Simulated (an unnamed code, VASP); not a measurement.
## YN in VASP and in the unnamed code

INCAR

```
SYSTEM = YN
  PREC = Accurate
  ENCUT = 600
  EDIFF = 1E-6
  ISMEAR = 0
  SIGMA = 0.1
  LREAL = .FALSE.
  LASPH = .TRUE.
  NELM = 120
  ALGO = Normal
  ISIF = 2
  LWAVE = .FALSE.
  LCHARG = .TRUE.
  GGA = PE
  LELF = .TRUE.
  LVHAR = .TRUE.
  NBANDS = 15
  GGA_COMPAT = .FALSE.
```

The input KPOINTS:

```
regular mesh
0
G
  2 2 2
  0 0 0
```

The input POSCAR:

```
YN
1.0
    0.0000000000      2.6479930000      2.6479930000
    2.6479930000      0.0000000000      2.6479930000
    2.6479930000      2.6479930000      0.0000000000
Y N
1 1
Direct
    0.0000000000      0.0000000000      0.0000000000
    0.7500000000      0.7500000000      0.7500000000
```

Input for the unnamed code:

```yaml
crystal:
  lattice:
    - [0.0, 2.647993, 2.647993]
    - [2.647993, 0.0, 2.647993]
    - [2.647993, 2.647993, 0.0]
  atoms:
    - { symbol: "Y", position: [0.0, 0.0, 0.0] }
    - { symbol: "N", position: [0.75, 0.75, 0.75] }
basis:
  ecutwfc: 420
kpoints:
  mp_grid: { grid: [2, 2, 2] }
hamiltonian:
  xc: pbe
scf:
  occupations: { method: gaussian, width: 0.1 }
  mixing: { beta: 0.63 }
  initial_density: { chi_scale: 0, normalization: atom }
  max_iter: 97
output:
  forces: true
  stress: true
  eigenvalues: true
```

Alike in both runs: task single point; functional PBE; k mesh 2 × 2 × 2; occupations gaussian, width 0.1 eV; no spin polarisation.

|  | VASP | unnamed code |
| --- | --- | --- |
| version | VASP 6.6.1 | unnamed code |
| potentials or method | VASP PAW PBE potentials, release 64 (Y_sv, N), cutoff 600 eV | scalar-relativistic, plane waves, PAW |
| valence electrons in the cell | 16 | 16 |

The unnamed code gave:

| Quantity | Value |
| --- | --- |
| gap on the k mesh at the Fermi level (eV) | 1.99 |
| least direct gap on the mesh (eV) | 2.22 |
| pressure (GPa) | 0.0 |

Problem. Estimate VASP's values.

Solution. gap on the k mesh at the Fermi level (eV): 1.98; least direct gap on the mesh (eV): 2.22; pressure (GPa): -0.2.

The functional is the same, so the differences come from potentials, cutoffs and numerics.

The k mesh is coarse, so the values compare programs but aren't converged.

Run times:

|  | VASP | unnamed code |
| --- | --- | --- |
| wall time | not given | 1.1 s |
| run on | 1 core | 1 thread |
| processor | Intel Xeon 8259CL | not recorded |
| launch command | `mpirun -np 1 vasp_std > vasp.out` | `dft run input.yaml --threads 1 --pin off --max-ram 1331MiB --backend cpu --events-out ev --progress --plain --runs-dir out` |

Each run was timed once on a shared host, so it is rough. A time includes anything else that the run computed. The unnamed code was a development build. These times show the scale of the cost.
